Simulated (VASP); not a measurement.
# Ni (Fm-3m) in VASP: further runs

The runs below take Ni through single point, with PBE.

Program: VASP 6.6.1. These are calculated values, not measurements. Logs are shortened: lines on timing, memory, paths and dates and some standing lists are left out, and cuts for length are marked.

## Step 1: The cell of the first run

The structure is cubic, space group Fm-3m (No. 225). Conventional cell: a = 3.555 Å, b = 3.555 Å, c = 3.555 Å, α = 90.00°, β = 90.00°, γ = 90.00°. Within 3.3 Å of Ni (site symmetry m-3m) lie 12 Ni at 2.51 Å.

## Step 2: Single point, PBE, collinear spin, ferromagnetic start

INCAR

```
PREC = Accurate
ENCUT = 600
EDIFF = 1E-6
ISMEAR = -1
SIGMA = 0.1
LREAL = False
LASPH = True
NELM = 200
ALGO = Normal
ISIF = 2
LWAVE = False
LCHARG = False
ISPIN = 2
MAGMOM = 2
LORBIT = 11
LMAXMIX = 4
GGA = PE
NBANDS = 15
GGA_COMPAT = False
```

KPOINTS

```
Automatic mesh
0
Gamma
  12 12 12
```

POSCAR

```
Ni
1.0
    0.0000000000      1.7777000000      1.7777000000
    1.7777000000      0.0000000000      1.7777000000
    1.7777000000      1.7777000000      0.0000000000
Ni
1
Direct
    0.0000000000      0.0000000000      0.0000000000
```

Potentials or basis: VASP PAW PBE potentials, release 64 (Ni).

On the command line:

```console
$ cat potpaw_PBE.64/Ni/POTCAR > POTCAR
$ mpirun -np 1 vasp_std > vasp.out
```

OUTCAR:

```text
PREC = Accurate
   ENCUT = 600
   EDIFF = 1E-6
   ISMEAR = -1
   LREAL = False
   LASPH = True
   NELM = 200
   ISIF = 2
   ISPIN = 2
   LORBIT = 11
   GGA = PE

 ion  position               nearest neighbor table
   1  0.000  0.000  0.000-

  LATTYP: Found a face centered cubic cell.
 ALAT       =     3.5554000000

  Lattice vectors:

 A1 = (   0.0000000000,   1.7777000000,   1.7777000000)
 A2 = (   1.7777000000,   0.0000000000,   1.7777000000)
 A3 = (   1.7777000000,   1.7777000000,   0.0000000000)

Analysis of symmetry for initial positions (statically):
=====================================================================
 Subroutine PRICEL returns:
 Original cell was already a primitive cell.

 Routine SETGRP: Setting up the symmetry group for a
 face centered cubic supercell.

 Subroutine GETGRP returns: Found 48 space group operations
 (whereof 48 operations were pure point group operations)
 out of a pool of 48 trial point group operations.

The static configuration has the point symmetry O_h .

Analysis of symmetry for dynamics (positions and initial velocities):
=====================================================================
 Subroutine PRICEL returns:
 Original cell was already a primitive cell.

 Routine SETGRP: Setting up the symmetry group for a
 face centered cubic supercell.

 Subroutine GETGRP returns: Found 48 space group operations
 (whereof 48 operations were pure point group operations)
 out of a pool of 48 trial point group operations.

The dynamic configuration has the point symmetry O_h .

Analysis of structural, dynamic, and magnetic symmetry:
=====================================================================
 Subroutine PRICEL returns:
 Original cell was already a primitive cell.

 Routine SETGRP: Setting up the symmetry group for a
 face centered cubic supercell.

 Subroutine GETGRP returns: Found 48 space group operations
 (whereof 48 operations were pure point group operations)
 out of a pool of 48 trial point group operations.

The overall configuration has the point symmetry O_h .

 Subroutine INISYM returns: Found 48 space group operations
 (whereof 48 operations are pure point group operations),
 and found     1 'primitive' translations

----------------------------------------------------------------------------------------

                                     Primitive cell

  volume of cell :      11.2358

  direct lattice vectors                    reciprocal lattice vectors
     0.000000000  1.777700000  1.777700000    -0.281262305  0.281262305  0.281262305
     1.777700000  0.000000000  1.777700000     0.281262305 -0.281262305  0.281262305
     1.777700000  1.777700000  0.000000000     0.281262305  0.281262305 -0.281262305

  length of vectors
     2.514047450  2.514047450  2.514047450     0.487160603  0.487160603  0.487160603

  position of ions in fractional coordinates (direct lattice)
     0.000000000  0.000000000  0.000000000

  ion indices of the primitive-cell ions
   primitive index   ion index
                 1           1

----------------------------------------------------------------------------------------

 KPOINTS: Automatic mesh

Automatic generation of k-mesh.
 Grid dimensions read from file:
 generate k-points for:   12   12   12

 Generating k-lattice:

  Cartesian coordinates                     Fractional coordinates (reciprocal lattice)
    -0.023438525  0.023438525  0.023438525     0.083333333  0.000000000  0.000000000
     0.023438525 -0.023438525  0.023438525     0.000000000  0.083333333  0.000000000
     0.023438525  0.023438525 -0.023438525     0.000000000  0.000000000  0.083333333

  Length of vectors
     0.040596717  0.040596717  0.040596717

  Shift w.r.t. Gamma in fractional coordinates (k-lattice)
     0.000000000  0.000000000  0.000000000

 Subroutine IBZKPT returns following result:
 ===========================================

 Found     72 irreducible k-points:

 Following reciprocal coordinates:
            Coordinates               Weight
  0.000000  0.000000  0.000000      1.000000
  0.083333  0.000000  0.000000      8.000000
  0.166667  0.000000  0.000000      8.000000
  0.250000  0.000000  0.000000      8.000000
  0.333333  0.000000  0.000000      8.000000
  0.416667  0.000000  0.000000      8.000000
[... 16 lines left out ...]
  0.500000  0.166667  0.000000     24.000000
 -0.416667  0.166667  0.000000     24.000000
 [... further k-points ...]
   k-points           NKPTS =     72   k-points in BZ     NKDIM =     72   number of bands    NBANDS=     15
   number of dos      NEDOS =    301   number of ions     NIONS =      1
   total plane-waves  NPLWV =   8000
   dimension x,y,z NGX =    20 NGY =   20 NGZ =   20
   dimension x,y,z NGXF=    40 NGYF=   40 NGZF=   40
   ions per type =               1
   NGX,Y,Z   is equivalent  to a cutoff of  13.23, 13.23, 13.23 a.u.
   NGXF,Y,Z  is equivalent  to a cutoff of  26.45, 26.45, 26.45 a.u.
 SYSTEM =  unknown system
   PREC   = accura    normal or accurate (medium, high low for compatibility)
   ISTART =      0    job   : 0-new  1-cont  2-samecut
   ICHARG =      2    charge: 1-file 2-atom 10-const
   ISPIN  =      2    spin polarized calculation?
   LNONCOLLINEAR =      F non collinear calculations
   LSORBIT =      F    spin-orbit coupling
   LASPH  =      T    aspherical Exc in radial PAW
   ENCUT  =  600.0 eV  44.10 Ry    6.64 a.u.   5.02  5.02  5.02*2*pi/ulx,y,z
   NELM   =    200;   NELMIN=  2; NELMDL= -5     # of ELM steps
   EDIFF  = 0.1E-05   stopping-criterion for ELM
   LREAL  =      F    real-space projection
   EDIFFG = 0.1E-04   stopping-criterion for IOM
   NSW    =      0    number of steps for IOM
   IBRION =     -1    ionic relax: 0-MD 1-quasi-New 2-CG
   NFREE  =      0    steps in history (QN), initial steepest desc. (CG)
   ISIF   =      2    stress and relaxation
   ISYM   =      2    0-nonsym 1-usesym 2-fastsym
   POTIM  = 0.5000    time-step for ionic-motion
   TEBEG  =    0.0;   TEEND  =   0.0 temperature during run
   PSTRESS=    0.0 pullay stress
   NELECT =      10.0000    total number of electrons
   NUPDOWN=      -1.0000    fix difference up-down
   EMIN   =  10.00;   EMAX   =-10.00  energy-range for DOS
   EFERMI =   0.00;   METHOD = LEGACY
   ISMEAR =    -1;   SIGMA  =   0.10  broadening in eV -4-tet -1-fermi 0-gaus
   EFERMI_NEDOS =   21; number of points for ismear=-14 and -15
   IALGO  =     38    algorithm
   IMIX   =      4    mixing-type and parameters
     AMIX     =   0.40;   BMIX     =  1.00
     AMIX_MAG =   1.60;   BMIX_MAG =  1.00
  volume/ion in A,a.u.               =      11.24        75.82
  Fermi-wavevector in a.u.,A,eV,Ry     =   1.574731  2.975810 33.739422  2.479778
  Thomas-Fermi vector in A             =   2.675821
   LORBIT       =     11    0 simple, 1 ext, 2 COOP (PROOUT), +10 PAW based schemes
   GGA     = PE    functional components
   LHFCALC =     F    Hartree Fock is set to
   AEXX    =    0.0000 exact exchange contribution
   IVDW    =     0    specifies the selected vdW correction
   LEPSILON=     F    determine dielectric tensor
   LRPA    =     F    only Hartree local field effects (RPA)
 spin polarized calculation
  energy-cutoff  :      600.00
  volume of cell :       11.24
 maximum number of plane-waves:       388
   NGX =  9   NGY =  9   NGZ =  9

 number of electron      10.0000006 magnetization       0.6452707

 Free energy of the ion-electron system (eV)
  ---------------------------------------------------
  ext. energy  EPLUGINS =         0.00000000
  ---------------------------------------------------
  free energy    TOTEN  =        -5.49188571 eV

  energy without entropy =       -5.43579221  energy(sigma->0) =       -5.46383896

 E-fermi :   8.9145     XC(G=0): -13.0670

 val. band max:        8.9121020509   @ k =  -0.1667   0.1667   0.0000
 cond. band min:       8.9379327298   @ k =   0.5000   0.1667   0.0833
 fundamental gap:      0.0258306789
 Fermi energy:         8.9145385215

 spin component 1

 k-point     1 :       0.0000    0.0000    0.0000
  band No.  band energies     occupation
      1       0.1393      1.00000
      2       6.5697      1.00000
      3       6.5697      1.00000
      4       6.5697      1.00000
      5       7.6791      1.00000
      6       7.6791      1.00000
      7      32.3805      0.00000
      8      35.9833      0.00000
      9      35.9833      0.00000
     10      35.9833      0.00000
     11      38.8275      0.00000
     12      38.8275      0.00000
     13      38.8275      0.00000
     14      41.8641      0.00000
     15      47.8055      0.00000

 k-point     2 :       0.0833    0.0000    0.0000
  band No.  band energies     occupation
      1       0.4038      1.00000
      2       6.5054      1.00000
      3       6.6255      1.00000
      4       6.6255      1.00000
      5       7.6566      1.00000
      6       7.6566      1.00000
      7      31.1962      0.00000
      8      33.7697      0.00000
      9      35.3916      0.00000
     10      35.3916      0.00000
     11      39.7205      0.00000
     12      39.7205      0.00000
     13      40.0832      0.00000
     14      44.0745      0.00000
     15      45.7311      0.00000
[... 365 lines left out ...]
      3       6.6754      1.00000
      4       6.9777      1.00000
      5       8.3292      0.99714
      6      10.5349      0.00000
      7      15.5284      0.00000
      8      26.3037      0.00000
      9      28.8752      0.00000
     10      30.9350      0.00000
     11      41.0907      0.00000
     12      41.2179      0.00000
     13      45.2568      0.00000
     14      47.7315      0.00000
     15      54.8115      0.00000

 k-point    24 :      -0.4167    0.1667    0.0000
  band No.  band energies     occupation
      1       4.7956      1.00000
      2       6.2079      1.00000
      3       6.7744      1.00000
      4       6.9406      1.00000
      5       8.1781      0.99937
      6      11.0525      0.00000
      7      14.8650      0.00000
      8      25.3193      0.00000
      9      29.9693      0.00000
     10      31.2418      0.00000
     11      40.2038      0.00000
     12      40.7325      0.00000
     13      47.4559      0.00000
     14      50.1403      0.00000
     15      51.3088      0.00000

 [... further k-points ...]

 spin component 2

 k-point     1 :       0.0000    0.0000    0.0000
  band No.  band energies     occupation
      1       0.1042      1.00000
      2       7.3311      1.00000
      3       7.3311      1.00000
      4       7.3311      1.00000
      5       8.3009      0.99784
      6       8.3009      0.99784
      7      32.2093      0.00000
      8      35.9749      0.00000
      9      35.9749      0.00000
     10      35.9749      0.00000
     11      38.9254      0.00000
     12      38.9254      0.00000
     13      38.9254      0.00000
     14      41.7340      0.00000
     15      47.9914      0.00000

 k-point     2 :       0.0833    0.0000    0.0000
  band No.  band energies     occupation
      1       0.3690      1.00000
      2       7.2575      1.00000
      3       7.3889      1.00000
      4       7.3889      1.00000
      5       8.2772      0.99830
      6       8.2772      0.99830
      7      31.1461      0.00000
      8      33.7081      0.00000
      9      35.4223      0.00000
     10      35.4223      0.00000
     11      39.7684      0.00000
     12      39.7684      0.00000
     13      40.0491      0.00000
     14      44.0333      0.00000
     15      45.8916      0.00000
[... 365 lines left out ...]
      3       7.2711      1.00000
      4       7.6316      1.00000
      5       9.1090      0.12516
      6      10.9061      0.00000
      7      15.8318      0.00000
      8      26.3587      0.00000
      9      28.9487      0.00000
     10      30.9644      0.00000
     11      41.1210      0.00000
     12      41.1889      0.00000
     13      45.3091      0.00000
     14      47.8894      0.00000
     15      55.3609      0.00000

 k-point    24 :      -0.4167    0.1667    0.0000
  band No.  band energies     occupation
      1       5.2660      1.00000
      2       6.6906      1.00000
      3       7.3254      1.00000
      4       7.5812      1.00000
      5       8.9618      0.38389
      6      11.3693      0.00000
      7      15.2178      0.00000
      8      25.3929      0.00000
      9      30.0462      0.00000
     10      31.2391      0.00000
     11      40.2445      0.00000
     12      40.7050      0.00000
     13      47.5443      0.00000
     14      50.2513      0.00000
     15      51.3914      0.00000

 [... further k-points ...]

------------------------ aborting loop because EDIFF is reached ----------------------------------------

  FORCE on cell =-STRESS in cart. coord.  units (eV):
  Direction    XX          YY          ZZ          XY          YZ          ZX
  --------------------------------------------------------------------------------------
  -------------------------------------------------------------------------------------
  Total       -0.3685691     -0.3685691     -0.3685691      0.0000000      0.0000000     -0.0000000
  in kB      -52.5562100    -52.5562100    -52.5562100      0.0000000      0.0000000     -0.0000000
  external PRESSURE =     -52.5562100 kB  Pullay stress =       0.0000000 kB

 VOLUME and BASIS-vectors are now :
 -----------------------------------------------------------------------------
  energy-cutoff  :      600.00
  volume of cell :       11.24
      direct lattice vectors                 reciprocal lattice vectors
     0.000000000  1.777700000  1.777700000    -0.281262305  0.281262305  0.281262305
     1.777700000  0.000000000  1.777700000     0.281262305 -0.281262305  0.281262305
     1.777700000  1.777700000  0.000000000     0.281262305  0.281262305 -0.281262305

 POSITION                                       TOTAL-FORCE (eV/Angst)
 -----------------------------------------------------------------------------------
      0.00000      0.00000      0.00000        -0.000000     -0.000000     -0.000000
 -----------------------------------------------------------------------------------
    total drift:                                0.000000      0.000000      0.000000

  FREE ENERGIE OF THE ION-ELECTRON SYSTEM (eV)
  ---------------------------------------------------
  free  energy   TOTEN  =        -5.4918857117 eV

  energy  without entropy=       -5.4357922092  energy(sigma->0) =       -5.46383896

 total charge

# of ion       s       p       d       tot
------------------------------------------
    1        0.485   0.470   8.299   9.254

 magnetization (x)

# of ion       s       p       d       tot
------------------------------------------
    1       -0.006  -0.024   0.690   0.659
```

It took 40 s on 1 thread of Intel Xeon (Emerald Rapids), shared host; peak memory 0.14 GiB.

Results:

```
Free energy                                           : -5.4919 eV
Pressure                                              : -5.3 GPa
Net moment                                            : 0.65 μB per cell
Site moments                                          : Ni +0.66 μB
Valence electrons inside the program's atomic spheres : Ni 9.25
```

Caveat: the cell stands under tension.

[end of part 1 of 2]
